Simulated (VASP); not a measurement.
# Br (Pm-3m) in VASP: relaxation of cell and atoms with PBE

Aim: the relaxation of cell and atoms of Br with PBE.

Program: VASP 6.6.1. These are calculated values, not measurements. Logs are shortened: lines on timing, memory, paths and dates and some standing lists are left out, and cuts for length are marked.

### 1 The cell of the first run

Symmetry: Pm-3m, No. 221, cubic system. The conventional cell has a = 3.097 Å, b = 3.097 Å, c = 3.097 Å, α = 90.00°, β = 90.00°, γ = 90.00°. Br (site symmetry m-3m) has 6 Br at 3.10 Å within 4.1 Å.

### 2 Relaxation of cell and atoms, PBE

File INCAR:

```
  PREC = Accurate
  ENCUT = 600
  EDIFF = 1E-6
  ISMEAR = 1
  SIGMA = 0.02
  LREAL = False
  LASPH = True
  NELM = 60
  ALGO = Normal
  ISIF = 3
  LWAVE = False
  LCHARG = False
  GGA = PE
  IBRION = 2
  NSW = 80
  EDIFFG = -0.03
```

File KPOINTS:

```
regular mesh
0
Gamma
  14 14 14
```

File POSCAR:

```
Br
1.0
    3.0974118018      0.0000000000      0.0000000000
    0.0000000000      3.0974118018      0.0000000000
    0.0000000000      0.0000000000      3.0974118018
Br
1
Direct
    0.0000000000      0.0000000000      0.0000000000
```

Potentials or basis: VASP PAW PBE potentials, release 64 (Br).

On the command line:

```sh
cat potpaw_PBE.64/Br/POTCAR > POTCAR
mpirun -np 1 vasp_std > vasp.out
```

OUTCAR:

```text
PREC = Accurate
   ENCUT = 600
   EDIFF = 1E-6
   ISMEAR = 1
   LREAL = False
   LASPH = True
   NELM = 60
   ISIF = 3
   GGA = PE
   IBRION = 2
   NSW = 80
   EDIFFG = -0.03

 ion  position               nearest neighbor table
   1  0.000  0.000  0.000-

  LATTYP: Found a simple cubic cell.
 ALAT       =     3.0974118018

  Lattice vectors:

 A1 = (   3.0974118018,   0.0000000000,   0.0000000000)
 A2 = (   0.0000000000,   3.0974118018,   0.0000000000)
 A3 = (   0.0000000000,   0.0000000000,   3.0974118018)

Analysis of symmetry for initial positions (statically):
=====================================================================
 Subroutine PRICEL returns:
 Original cell was already a primitive cell.

 Routine SETGRP: Setting up the symmetry group for a
 simple cubic supercell.

 Subroutine GETGRP returns: Found 48 space group operations
 (whereof 48 operations were pure point group operations)
 out of a pool of 48 trial point group operations.

The static configuration has the point symmetry O_h .

Analysis of symmetry for dynamics (positions and initial velocities):
=====================================================================
 Subroutine PRICEL returns:
 Original cell was already a primitive cell.

 Routine SETGRP: Setting up the symmetry group for a
 simple cubic supercell.

 Subroutine GETGRP returns: Found 48 space group operations
 (whereof 48 operations were pure point group operations)
 out of a pool of 48 trial point group operations.

The dynamic configuration has the point symmetry O_h .

 Subroutine INISYM returns: Found 48 space group operations
 (whereof 48 operations are pure point group operations),
 and found     1 'primitive' translations

----------------------------------------------------------------------------------------

                                     Primitive cell

  volume of cell :      29.7164

  direct lattice vectors                    reciprocal lattice vectors
     3.097411802  0.000000000  0.000000000     0.322850194  0.000000000  0.000000000
     0.000000000  3.097411802  0.000000000     0.000000000  0.322850194  0.000000000
     0.000000000  0.000000000  3.097411802     0.000000000  0.000000000  0.322850194

  length of vectors
     3.097411802  3.097411802  3.097411802     0.322850194  0.322850194  0.322850194

  position of ions in fractional coordinates (direct lattice)
     0.000000000  0.000000000  0.000000000

  ion indices of the primitive-cell ions
   primitive index   ion index
                 1           1

----------------------------------------------------------------------------------------

 KPOINTS: regular mesh

Automatic generation of k-mesh.
 Grid dimensions read from file:
 generate k-points for:   14   14   14

 Generating k-lattice:

  Cartesian coordinates                     Fractional coordinates (reciprocal lattice)
     0.023060728  0.000000000  0.000000000     0.071428571  0.000000000  0.000000000
     0.000000000  0.023060728  0.000000000     0.000000000  0.071428571  0.000000000
     0.000000000  0.000000000  0.023060728     0.000000000  0.000000000  0.071428571

  Length of vectors
     0.023060728  0.023060728  0.023060728

  Shift w.r.t. Gamma in fractional coordinates (k-lattice)
     0.000000000  0.000000000  0.000000000

 Subroutine IBZKPT returns following result:
 ===========================================

 Found    120 irreducible k-points:

 Following reciprocal coordinates:
            Coordinates               Weight
  0.000000  0.000000  0.000000      1.000000
  0.071429  0.000000  0.000000      6.000000
  0.142857  0.000000  0.000000      6.000000
  0.214286  0.000000  0.000000      6.000000
  0.285714  0.000000  0.000000      6.000000
  0.357143  0.000000  0.000000      6.000000
[... 16 lines left out ...]
  0.285714  0.214286  0.000000     24.000000
  0.357143  0.214286  0.000000     24.000000
 [... further k-points ...]
   k-points           NKPTS =    120   k-points in BZ     NKDIM =    120   number of bands    NBANDS=      7
   number of dos      NEDOS =    301   number of ions     NIONS =      1
   total plane-waves  NPLWV =  21952
   dimension x,y,z NGX =    28 NGY =   28 NGZ =   28
   dimension x,y,z NGXF=    56 NGYF=   56 NGZF=   56
   ions per type =               1
   NGX,Y,Z   is equivalent  to a cutoff of  15.03, 15.03, 15.03 a.u.
   NGXF,Y,Z  is equivalent  to a cutoff of  30.06, 30.06, 30.06 a.u.
 SYSTEM =  unknown system
   PREC   = accura    normal or accurate (medium, high low for compatibility)
   ISTART =      0    job   : 0-new  1-cont  2-samecut
   ICHARG =      2    charge: 1-file 2-atom 10-const
   ISPIN  =      1    spin polarized calculation?
   LNONCOLLINEAR =      F non collinear calculations
   LSORBIT =      F    spin-orbit coupling
   LASPH  =      T    aspherical Exc in radial PAW
   ENCUT  =  600.0 eV  44.10 Ry    6.64 a.u.   6.19  6.19  6.19*2*pi/ulx,y,z
   NELM   =     60;   NELMIN=  2; NELMDL= -5     # of ELM steps
   EDIFF  = 0.1E-05   stopping-criterion for ELM
   LREAL  =      F    real-space projection
   EDIFFG = -.3E-01   stopping-criterion for IOM
   NSW    =     80    number of steps for IOM
   IBRION =      2    ionic relax: 0-MD 1-quasi-New 2-CG
   NFREE  =      1    steps in history (QN), initial steepest desc. (CG)
   ISIF   =      3    stress and relaxation
   ISYM   =      2    0-nonsym 1-usesym 2-fastsym
   POTIM  = 0.5000    time-step for ionic-motion
   TEBEG  =    0.0;   TEEND  =   0.0 temperature during run
   PSTRESS=    0.0 pullay stress
   NELECT =       7.0000    total number of electrons
   NUPDOWN=      -1.0000    fix difference up-down
   EMIN   =  10.00;   EMAX   =-10.00  energy-range for DOS
   EFERMI =   0.00;   METHOD = LEGACY
   ISMEAR =     1;   SIGMA  =   0.02  broadening in eV -4-tet -1-fermi 0-gaus
   EFERMI_NEDOS =   21; number of points for ismear=-14 and -15
   IALGO  =     38    algorithm
   IMIX   =      4    mixing-type and parameters
     AMIX     =   0.40;   BMIX     =  1.00
     AMIX_MAG =   1.60;   BMIX_MAG =  1.00
  volume/ion in A,a.u.               =      29.72       200.54
  Fermi-wavevector in a.u.,A,eV,Ry     =   1.011056  1.910619 13.908342  1.022234
  Thomas-Fermi vector in A             =   2.144083
   LORBIT       =      0    0 simple, 1 ext, 2 COOP (PROOUT), +10 PAW based schemes
   GGA     = PE    functional components
   LHFCALC =     F    Hartree Fock is set to
   AEXX    =    0.0000 exact exchange contribution
   IVDW    =     0    specifies the selected vdW correction
   LEPSILON=     F    determine dielectric tensor
   LRPA    =     F    only Hartree local field effects (RPA)
 conjugate gradient relaxation of ions
 non-spin polarized calculation
 Methfessel and Paxton  Order N= 1 SIGMA  =   0.02
  energy-cutoff  :      600.00
  volume of cell :       29.72
 maximum number of plane-waves:      1021
 NGX is ok and might be reduce to    28

 number of electron       6.9999999 magnetization

 Free energy of the ion-electron system (eV)
  ---------------------------------------------------
  ext. energy  EPLUGINS =         0.00000000
  ---------------------------------------------------
  free energy    TOTEN  =        -1.20553737 eV

  energy without entropy =       -1.20543628  energy(sigma->0) =       -1.20550367

 E-fermi :   1.0931     XC(G=0):  -8.5724

 val. band max:        1.0870193705   @ k =   0.1429   0.0714   0.0000
 cond. band min:       1.0950892103   @ k =   0.2857   0.1429   0.0714
 fundamental gap:      0.0080698398
 Fermi energy:         1.0930815621

 k-point     1 :       0.0000    0.0000    0.0000
  band No.  band energies     occupation
      1     -14.5272      2.00000
      2       0.9502      2.00000
      3       0.9502      2.00000
      4       0.9502      2.00000
      5       7.5418      0.00000
      6      10.0067      0.00000
      7      10.0067      0.00000

 k-point     2 :       0.0714    0.0000    0.0000
  band No.  band energies     occupation
      1     -14.4896      2.00000
      2       0.5786      2.00000
      3       0.9785      2.00000
      4       0.9785      2.00000
      5       7.7640      0.00000
      6      10.0630      0.00000
      7      10.3557      0.00000

 k-point     3 :       0.1429    0.0000    0.0000
  band No.  band energies     occupation
      1     -14.3816      2.00000
      2      -0.3057      2.00000
      3       1.0592      2.03743
      4       1.0592      2.03743
      5       8.2160      0.00000
      6      10.2280      0.00000
      7      11.3525      0.00000

 k-point     4 :       0.2143    0.0000    0.0000
  band No.  band energies     occupation
      1     -14.2172      2.00000
      2      -1.3481      2.00000
      3       1.1798     -0.00000
      4       1.1798     -0.00000
      5       8.7122      0.00000
      6      10.4886      0.00000
      7      12.6705      0.00000

 k-point     5 :       0.2857    0.0000    0.0000
  band No.  band energies     occupation
      1     -14.0215      2.00000
      2      -2.3283      2.00000
      3       1.3199     -0.00000
      4       1.3199     -0.00000
      5       9.2586      0.00000
      6      10.8175      0.00000
      7      13.6219      0.00000

 k-point     6 :       0.3571    0.0000    0.0000
  band No.  band energies     occupation
      1     -13.8309      2.00000
      2      -3.1187      2.00000
      3       1.4523     -0.00000
      4       1.4523     -0.00000
      5       9.8652      0.00000
      6      11.1641      0.00000
      7      13.6130      0.00000

 k-point     7 :       0.4286    0.0000    0.0000
  band No.  band energies     occupation
      1     -13.6895      2.00000
      2      -3.6326      2.00000
      3       1.5477      0.00000
      4       1.5477      0.00000
      5      10.4702      0.00000
      6      11.4447      0.00000
      7      13.0684      0.00000

 k-point     8 :       0.5000    0.0000    0.0000
  band No.  band energies     occupation
      1     -13.6370      2.00000
      2      -3.8112      2.00000
      3       1.5825      0.00000
      4       1.5825      0.00000
      5      10.7912      0.00000
      6      11.5558      0.00000
      7      12.7272      0.00000

 k-point     9 :       0.0714    0.0714    0.0000
  band No.  band energies     occupation
      1     -14.4522      2.00000
      2       0.5715      2.00000
      3       0.6475      2.00000
      4       1.0066      2.00000
      5       7.9936      0.00000
      6      10.2732      0.00000
      7      10.5350      0.00000

 k-point    10 :       0.1429    0.0714    0.0000
  band No.  band energies     occupation
      1     -14.3443      2.00000
      2      -0.2740      2.00000
      3       0.7010      2.00000
      4       1.0870      1.48783
      5       8.4520      0.00000
      6      10.4948      0.00000
      7      11.4443      0.00000

 k-point    11 :       0.2143    0.0714    0.0000
  band No.  band energies     occupation
      1     -14.1803      2.00000
      2      -1.3114      2.00000
      3       0.8307      2.00000
      4       1.2072     -0.00000
      5       8.9389      0.00000
      6      10.7555      0.00000
      7      12.7058      0.00000
[... 51 lines left out ...]
 k-point    17 :       0.2143    0.1429    0.0000
  band No.  band energies     occupation
      1     -14.0739      2.00000
      2      -1.2084      2.00000
      3      -0.0103      2.00000
      4       1.2853     -0.00000
      5       9.3511      0.00000
      6      11.4237      0.00000
      7      12.9245      0.00000

 k-point    18 :       0.2857    0.1429    0.0000
  band No.  band energies     occupation
      1     -13.8796      2.00000
      2      -2.1748      2.00000
      3       0.1612      2.00000
      4       1.4230     -0.00000
      5       9.7974      0.00000
      6      11.5975      0.00000
      7      13.2162      0.00000

 k-point    19 :       0.3571    0.1429    0.0000
  band No.  band energies     occupation
      1     -13.6906      2.00000
      2      -2.9574      2.00000
      3       0.3283      2.00000
      4       1.5531      0.00000
      5      10.2342      0.00000
      6      11.5780      0.00000
      7      12.9674      0.00000

 k-point    20 :       0.4286    0.1429    0.0000
  band No.  band energies     occupation
      1     -13.5506      2.00000
      2      -3.4668      2.00000
      3       0.4510      2.00000
      4       1.6467      0.00000
      5      10.5752      0.00000
      6      11.4116      0.00000
      7      12.9200      0.00000

 k-point    21 :       0.5000    0.1429    0.0000
  band No.  band energies     occupation
      1     -13.4986      2.00000
      2      -3.6440      2.00000
      3       0.4964      2.00000
      4       1.6809      0.00000
      5      10.6984      0.00000
      6      11.3385      0.00000
      7      12.9401      0.00000

 k-point    22 :       0.2143    0.2143    0.0000
  band No.  band energies     occupation
      1     -13.9121      2.00000
      2      -1.1496      2.00000
      3      -0.9162      2.00000
      4       1.4019     -0.00000
      5       9.7080      0.00000
      6      11.6362      0.00000
      7      13.7646      0.00000

 k-point    23 :       0.2857    0.2143    0.0000
  band No.  band energies     occupation
      1     -13.7197      2.00000
      2      -2.0035      2.00000
      3      -0.8258      2.00000
      4       1.5369      0.00000
      5       9.9203      0.00000
      6      11.3549      0.00000
      7      14.2244      0.00000

 k-point    24 :       0.3571    0.2143    0.0000
  band No.  band energies     occupation
      1     -13.5326      2.00000
      2      -2.7742      2.00000
      3      -0.6417      2.00000
      4       1.6643      0.00000
      5       9.7890      0.00000
      6      11.3192      0.00000
      7      14.3509      0.00000

 [... further k-points ...]
[... 5 lines left out ...]
  --------------------------------------------------------------------------------------
  -------------------------------------------------------------------------------------
  Total        0.0026551      0.0026551      0.0026551     -0.0000000      0.0000000     -0.0000000
  in kB        0.1431535      0.1431535      0.1431535     -0.0000000      0.0000000     -0.0000000
  external PRESSURE =       0.1431535 kB  Pullay stress =       0.0000000 kB

 VOLUME and BASIS-vectors are now :
 -----------------------------------------------------------------------------
  energy-cutoff  :      600.00
  volume of cell :       29.72
      direct lattice vectors                 reciprocal lattice vectors
     3.097411802  0.000000000  0.000000000     0.322850194  0.000000000  0.000000000
     0.000000000  3.097411802  0.000000000     0.000000000  0.322850194  0.000000000
     0.000000000  0.000000000  3.097411802     0.000000000  0.000000000  0.322850194

 POSITION                                       TOTAL-FORCE (eV/Angst)
 -----------------------------------------------------------------------------------
      0.00000      0.00000      0.00000         0.000000      0.000000      0.000000
 -----------------------------------------------------------------------------------
    total drift:                                0.000000      0.000000      0.000000

  FREE ENERGIE OF THE ION-ELECTRON SYSTEM (eV)
  ---------------------------------------------------
  free  energy   TOTEN  =        -1.2055373654 eV

  energy  without entropy=       -1.2054362833  energy(sigma->0) =       -1.20550367

 reached required accuracy - stopping structural energy minimisation
```

Wall time 9.9 s (1 thread of AMD EPYC 9R45 (Zen 5), shared host); peak memory 0.14 GiB.

Results:

```
Free energy             : -1.2055 eV
Pressure after relaxing : 0.0 GPa
Band gap on the k mesh  : zero (an odd number of electrons rules out a gap without spin polarisation)
```

Final structure:
```yaml
crystal:
  lattice:
    - [3.09741, 0.00000, 0.00000]
    - [0.00000, 3.09741, 0.00000]
    - [0.00000, 0.00000, 3.09741]
  atoms:
    - { symbol: Br, position: [0.00000, 0.00000, 0.00000] }
```

Levels at points of the mesh, in eV from the Fermi level:
```tsv
k point	band 1	band 2	band 3	band 4	band 5	band 6	band 7
(0.00, 0.00, 0.00)	-15.62	-0.14	-0.14	-0.14	6.45	8.91	8.91
(0.50, 0.00, 0.00)	-14.73	-4.90	0.49	0.49	9.70	10.46	11.63
(0.50, 0.50, 0.00)	-13.89	-3.85	-3.85	1.05	5.39	11.91	15.04
(0.50, 0.50, 0.50)	-13.09	-2.96	-2.96	-2.96	7.61	7.61	7.61
```

Caveat: an odd number of electrons without spin polarisation forces a metal; a magnetic or distorted state may lie lower.
